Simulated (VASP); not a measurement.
Cu7Hg4S4 (a cell with a defect), 15 atoms in the cell. The cell holds a defect, 15 atoms: a = 6.614 Å, b = 7.506 Å, c = 6.165 Å, α = 90.85°, β = 89.07°, γ = 91.21°. 

- Program: VASP 6.6.1
- Task: single point
- Functional: PBEsol
- Potentials or basis: VASP PAW PBE potentials, release 64 (Cu, S, Hg)
- Cutoff: 520 eV
- k mesh: 3 × 3 × 3, shifted
- Occupations: fermi-dirac, width 0.1 eV
- Spin: collinear spin
- Starting moments: [1.0, 1.0, 1.0, 1.0, 1.0, 1.0, 1.0, 0.0, 0.0, 0.0, 0.0, 0.0, 0.0, 0.0, 0.0] μB
- Dipole correction: no
- Further INCAR settings: LREAL = Auto; ALGO = Normal; EDIFF = 1e-06; NBANDS = 92

Potentials or basis: VASP PAW PBE potentials, release 64 (Cu, S, Hg).

Run with:

```bash
$ cat potpaw_PBE.64/Cu/POTCAR potpaw_PBE.64/S/POTCAR potpaw_PBE.64/Hg/POTCAR > POTCAR
$ mpirun -np 1 vasp_std > vasp.out
```

Hardware: 1 × NVIDIA H100 80GB with 1 thread of AMD EPYC 7R13 Processor (Zen 3), with other jobs on the host.

**Question.** How long does it take, and how much memory?

**Answer.** It took 10 min on 1 × NVIDIA H100 80GB with 1 thread of AMD EPYC 7R13 Processor (Zen 3), with other jobs on the host, peak memory 1.7 GiB. Counts: scf iterations 21, k points 14.
